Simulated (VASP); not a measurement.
# AlMoW3 (P4mm) in VASP: single point with PBE

Aim: the single point of AlMoW3 with PBE.

Program: VASP 6.6.1. These are calculated values, not measurements. Logs are shortened: lines on timing, memory, paths and dates and some standing lists are left out, and cuts for length are marked.

## 1. The cell of the first run

It takes space group P4mm (No. 99, tetragonal). Conventional cell: a = 4.438 Å, b = 4.438 Å, c = 5.288 Å, α = 90.00°, β = 90.00°, γ = 90.00°. Al (site symmetry 4mm) has 6 W at 2.54 to 2.74 Å within 3.4 Å. Within 3.5 Å of Mo (site symmetry 4mm) lie 8 W at 2.66 to 3.14 Å. W (site symmetry 2mm) has 6 W at 2.55 to 3.14 Å and 2 Mo at 2.66 Å and 2 Al at 2.67 Å within 3.4 Å. Within 3.4 Å of W (site symmetry 4mm) lie 2 Al at 2.54 to 2.74 Å and 4 W at 2.55 Å and 4 Mo at 3.14 Å.

The cell was generated, and may not be a known phase.

## 2. Single point, PBE

The input, INCAR:

```
PREC = Accurate ; ENCUT = 500
EDIFF = 1E-6 ; ISMEAR = 0
SIGMA = 0.2 ; LREAL = F
LASPH = T ; NELM = 120
ALGO = Normal ; ISIF = 2
LWAVE = F ; LCHARG = F
GGA = PE ; NBANDS = 38
GGA_COMPAT = F
```

The input, KPOINTS:

```
Automatic mesh
0
Gamma
  4 4 3
```

The input, POSCAR:

```
AlMoW3
1.0
    4.4375755565      0.0000000000      0.0000000000
    0.0000000000      4.4375755565      0.0000000000
    0.0000000000      0.0000000000      5.2875396563
Al Mo W
1 1 3
Direct
    0.0000000000      0.0000000000      0.0659713346
    0.5000000000      0.5000000000      0.5070417684
    0.5000000000      0.0000000000      0.7849695744
    0.0000000000      0.5000000000      0.7849695744
    0.0000000000      0.0000000000      0.5470477281
```

Potentials or basis: VASP PAW PBE potentials, release 64 (Al, Mo_sv, W_sv).

On the command line:

```bash
> cat potpaw_PBE.64/Al/POTCAR potpaw_PBE.64/Mo_sv/POTCAR potpaw_PBE.64/W_sv/POTCAR > POTCAR
> mpirun -np 1 vasp_std > vasp.out
```

OUTCAR:

```text
PREC = Accurate
   ENCUT = 500
   EDIFF = 1E-6
   ISMEAR = 0
   LREAL = F
   LASPH = T
   NELM = 120
   ISIF = 2
   GGA = PE

 ion  position               nearest neighbor table
   1  0.000  0.000  0.066-   5 2.54   4 2.67   3 2.67   4 2.67   3 2.67   5 2.74
   2  0.500  0.500  0.507-   3 2.66   4 2.66   3 2.66   4 2.66   5 3.14   5 3.14   5 3.14   5 3.14

   3  0.500  0.000  0.785-   5 2.55   5 2.55   2 2.66   2 2.66   1 2.67   1 2.67   4 3.14   4 3.14
                             4 3.14   4 3.14
   4  0.000  0.500  0.785-   5 2.55   5 2.55   2 2.66   2 2.66   1 2.67   1 2.67   3 3.14   3 3.14
                             3 3.14   3 3.14
   5  0.000  0.000  0.547-   1 2.54   3 2.55   4 2.55   4 2.55   3 2.55   1 2.74   2 3.14   2 3.14
                             2 3.14   2 3.14

  LATTYP: Found a simple tetragonal cell.
 ALAT       =     4.4375755565
 C/A-ratio  =     1.1915379443

  Lattice vectors:

 A1 = (   4.4375755565,   0.0000000000,   0.0000000000)
 A2 = (   0.0000000000,   4.4375755565,   0.0000000000)
 A3 = (   0.0000000000,   0.0000000000,   5.2875396563)

Analysis of symmetry for initial positions (statically):
=====================================================================
 Subroutine PRICEL returns:
 Original cell was already a primitive cell.

 Routine SETGRP: Setting up the symmetry group for a
 simple tetragonal supercell.

 Subroutine GETGRP returns: Found  8 space group operations
 (whereof  8 operations were pure point group operations)
 out of a pool of 16 trial point group operations.

The static configuration has the point symmetry C_4v.

Analysis of symmetry for dynamics (positions and initial velocities):
=====================================================================
 Subroutine PRICEL returns:
 Original cell was already a primitive cell.

 Routine SETGRP: Setting up the symmetry group for a
 simple tetragonal supercell.

 Subroutine GETGRP returns: Found  8 space group operations
 (whereof  8 operations were pure point group operations)
 out of a pool of 16 trial point group operations.

The dynamic configuration has the point symmetry C_4v.

 Subroutine INISYM returns: Found  8 space group operations
 (whereof  8 operations are pure point group operations),
 and found     1 'primitive' translations

----------------------------------------------------------------------------------------

                                     Primitive cell

  volume of cell :     104.1226

  direct lattice vectors                    reciprocal lattice vectors
     4.437575556  0.000000000  0.000000000     0.225348276  0.000000000  0.000000000
     0.000000000  4.437575556  0.000000000     0.000000000  0.225348276  0.000000000
     0.000000000  0.000000000  5.287539656     0.000000000  0.000000000  0.189123877

  length of vectors
     4.437575556  4.437575556  5.287539656     0.225348276  0.225348276  0.189123877

  position of ions in fractional coordinates (direct lattice)
     0.000000000  0.000000000  0.065971335
     0.500000000  0.500000000  0.507041768
     0.500000000  0.000000000  0.784969574
     0.000000000  0.500000000  0.784969574
     0.000000000  0.000000000  0.547047728

  ion indices of the primitive-cell ions
   primitive index   ion index
                 1           1
                 2           2
                 3           3
                 4           4
                 5           5

----------------------------------------------------------------------------------------

 KPOINTS: Automatic mesh

Automatic generation of k-mesh.
 Grid dimensions read from file:
 generate k-points for:    4    4    3

 Generating k-lattice:

  Cartesian coordinates                     Fractional coordinates (reciprocal lattice)
     0.056337069  0.000000000  0.000000000     0.250000000  0.000000000  0.000000000
     0.000000000  0.056337069  0.000000000     0.000000000  0.250000000  0.000000000
     0.000000000  0.000000000  0.063041292     0.000000000  0.000000000  0.333333333

  Length of vectors
     0.056337069  0.056337069  0.063041292

  Shift w.r.t. Gamma in fractional coordinates (k-lattice)
     0.000000000  0.000000000  0.000000000

 Subroutine IBZKPT returns following result:
 ===========================================

 Found     12 irreducible k-points:

 Following reciprocal coordinates:
            Coordinates               Weight
  0.000000  0.000000  0.000000      1.000000
  0.250000  0.000000  0.000000      4.000000
  0.500000  0.000000  0.000000      2.000000
  0.250000  0.250000  0.000000      4.000000
  0.500000  0.250000  0.000000      4.000000
  0.500000  0.500000  0.000000      1.000000
  0.000000  0.000000  0.333333      2.000000
  0.250000  0.000000  0.333333      8.000000
  0.500000  0.000000  0.333333      4.000000
  0.250000  0.250000  0.333333      8.000000
  0.500000  0.250000  0.333333      8.000000
  0.500000  0.500000  0.333333      2.000000
   k-points           NKPTS =     12   k-points in BZ     NKDIM =     12   number of bands    NBANDS=     38
   number of dos      NEDOS =    301   number of ions     NIONS =      5
   total plane-waves  NPLWV =  40960
   dimension x,y,z NGX =    32 NGY =   32 NGZ =   40
   dimension x,y,z NGXF=    64 NGYF=   64 NGZF=   80
   ions per type =               1   1   3
   NGX,Y,Z   is equivalent  to a cutoff of  11.99, 11.99, 12.58 a.u.
   NGXF,Y,Z  is equivalent  to a cutoff of  23.98, 23.98, 25.15 a.u.
 SYSTEM =  unknown system
   PREC   = accura    normal or accurate (medium, high low for compatibility)
   ISTART =      0    job   : 0-new  1-cont  2-samecut
   ICHARG =      2    charge: 1-file 2-atom 10-const
   ISPIN  =      1    spin polarized calculation?
   LNONCOLLINEAR =      F non collinear calculations
   LSORBIT =      F    spin-orbit coupling
   LASPH  =      T    aspherical Exc in radial PAW
   ENCUT  =  500.0 eV  36.75 Ry    6.06 a.u.   8.09  8.09  9.64*2*pi/ulx,y,z
   NELM   =    120;   NELMIN=  2; NELMDL= -5     # of ELM steps
   EDIFF  = 0.1E-05   stopping-criterion for ELM
   LREAL  =      F    real-space projection
   EDIFFG = 0.1E-04   stopping-criterion for IOM
   NSW    =      0    number of steps for IOM
   IBRION =     -1    ionic relax: 0-MD 1-quasi-New 2-CG
   NFREE  =      0    steps in history (QN), initial steepest desc. (CG)
   ISIF   =      2    stress and relaxation
   ISYM   =      2    0-nonsym 1-usesym 2-fastsym
   POTIM  = 0.5000    time-step for ionic-motion
   TEBEG  =    0.0;   TEEND  =   0.0 temperature during run
   PSTRESS=    0.0 pullay stress
   NELECT =      59.0000    total number of electrons
   NUPDOWN=      -1.0000    fix difference up-down
   EMIN   =  10.00;   EMAX   =-10.00  energy-range for DOS
   EFERMI =   0.00;   METHOD = LEGACY
   ISMEAR =     0;   SIGMA  =   0.20  broadening in eV -4-tet -1-fermi 0-gaus
   EFERMI_NEDOS =   21; number of points for ismear=-14 and -15
   IALGO  =     38    algorithm
   IMIX   =      4    mixing-type and parameters
     AMIX     =   0.40;   BMIX     =  1.00
     AMIX_MAG =   1.60;   BMIX_MAG =  1.00
  volume/ion in A,a.u.               =      20.82       140.53
  Fermi-wavevector in a.u.,A,eV,Ry     =   1.354702  2.560016 24.969651  1.835218
  Thomas-Fermi vector in A             =   2.481851
   LORBIT       =      0    0 simple, 1 ext, 2 COOP (PROOUT), +10 PAW based schemes
   GGA     = PE    functional components
   LHFCALC =     F    Hartree Fock is set to
   AEXX    =    0.0000 exact exchange contribution
   IVDW    =     0    specifies the selected vdW correction
   LEPSILON=     F    determine dielectric tensor
   LRPA    =     F    only Hartree local field effects (RPA)
 non-spin polarized calculation
 Gauss-broadening in eV      SIGMA  =   0.20
  energy-cutoff  :      500.00
  volume of cell :      104.12
 maximum number of plane-waves:      2676
   NGX = 17   NGY = 17   NGZ = 19

 number of electron      59.0000003 magnetization

 Free energy of the ion-electron system (eV)
  ---------------------------------------------------
  ext. energy  EPLUGINS =         0.00000000
  ---------------------------------------------------
  free energy    TOTEN  =       -47.77303276 eV

  energy without entropy =      -47.65032324  energy(sigma->0) =      -47.71167800

 E-fermi :   7.0902     XC(G=0): -11.1549

 val. band max:        7.0686849011   @ k =   0.5000   0.2500   0.3333
 cond. band min:       7.2067331900   @ k =   0.2500   0.2500   0.3333
 fundamental gap:      0.1380482889
 Fermi energy:         7.0902043330

 k-point     1 :       0.0000    0.0000    0.0000
  band No.  band energies     occupation
      1     -66.4467      2.00000
      2     -66.3731      2.00000
      3     -66.2106      2.00000
      4     -53.5765      2.00000
      5     -31.2473      2.00000
      6     -31.2473      2.00000
[... 30 lines left out ...]
     37       9.4200      0.00000
     38      10.5515      0.00000

 k-point     2 :       0.2500    0.0000    0.0000
  band No.  band energies     occupation
      1     -66.4333      2.00000
      2     -66.3765      2.00000
      3     -66.2208      2.00000
      4     -53.5768      2.00000
      5     -31.2275      2.00000
      6     -31.1894      2.00000
[... 30 lines left out ...]
     37      10.0258      0.00000
     38      10.9390      0.00000

 k-point     3 :       0.5000    0.0000    0.0000
  band No.  band energies     occupation
      1     -66.4153      2.00000
      2     -66.3835      2.00000
      3     -66.2319      2.00000
      4     -53.5770      2.00000
      5     -31.2062      2.00000
      6     -31.0517      2.00000
[... 30 lines left out ...]
     37      10.5795      0.00000
[... 289 lines left out ...]
 k-point    11 :       0.5000    0.2500    0.3333
  band No.  band energies     occupation
      1     -66.4011      2.00000
      2     -66.3835      2.00000
      3     -66.2465      2.00000
      4     -53.5773      2.00000
      5     -31.2503      2.00000
      6     -31.0376      2.00000
[... 30 lines left out ...]
     37      10.8494      0.00000
     38      11.1337      0.00000

 k-point    12 :       0.5000    0.5000    0.3333
  band No.  band energies     occupation
      1     -66.3834      2.00000
      2     -66.3834      2.00000
      3     -66.2644      2.00000
      4     -53.5776      2.00000
      5     -31.2610      2.00000
      6     -31.0418      2.00000
[... 30 lines left out ...]
     37      10.9991      0.00000
     38      11.1829      0.00000

------------------------ aborting loop because EDIFF is reached ----------------------------------------

  FORCE on cell =-STRESS in cart. coord.  units (eV):
  Direction    XX          YY          ZZ          XY          YZ          ZX
  --------------------------------------------------------------------------------------
  -------------------------------------------------------------------------------------
  Total        0.3641113      0.3641113      0.0834491      0.0000000      0.0000000      0.0000000
  in kB        5.6027280      5.6027280      1.2840649      0.0000000      0.0000000      0.0000000
  external PRESSURE =       4.1631736 kB  Pullay stress =       0.0000000 kB

 VOLUME and BASIS-vectors are now :
 -----------------------------------------------------------------------------
  energy-cutoff  :      500.00
  volume of cell :      104.12
      direct lattice vectors                 reciprocal lattice vectors
     4.437575556  0.000000000  0.000000000     0.225348276  0.000000000  0.000000000
     0.000000000  4.437575556  0.000000000     0.000000000  0.225348276  0.000000000
     0.000000000  0.000000000  5.287539656     0.000000000  0.000000000  0.189123877

 POSITION                                       TOTAL-FORCE (eV/Angst)
 -----------------------------------------------------------------------------------
      0.00000      0.00000      0.34883        -0.000000     -0.000000      0.010984
      2.21879      2.21879      2.68100         0.000000      0.000000     -0.005007
      2.21879      0.00000      4.15056         0.000000     -0.000000      0.017793
      0.00000      2.21879      4.15056         0.000000     -0.000000      0.017793
      0.00000      0.00000      2.89254         0.000000     -0.000000     -0.041564
 -----------------------------------------------------------------------------------
    total drift:                                0.000000     -0.000000     -0.000643

  FREE ENERGIE OF THE ION-ELECTRON SYSTEM (eV)
  ---------------------------------------------------
  free  energy   TOTEN  =       -47.7730327648 eV

  energy  without entropy=      -47.6503232386  energy(sigma->0) =      -47.71167800
```

Wall time 45 s (1 thread of AMD EPYC (Zen 3), shared host); peak memory 0.18 GiB.

Results:

```
Free energy            : -47.7730 eV
Pressure               : 0.4 GPa
Largest force          : 0.042 eV/Å
Band gap on the k mesh : zero (an odd number of electrons rules out a gap without spin polarisation)
```

Forces on the atoms (eV/Å):
```
Al   0.000  0.000  0.011
Mo   0.000  0.000 -0.005
W    0.000  0.000  0.018
W    0.000  0.000  0.018
W    0.000  0.000 -0.042
```

Caveat: the k points lie up to 0.40 Å⁻¹ apart, too coarse for converged energies and pressures of a metal; spin-orbit coupling is left out, which moves the levels of the heavy elements.

The gap in the log of VASP goes by the Fermi energy; the results here count the filled bands.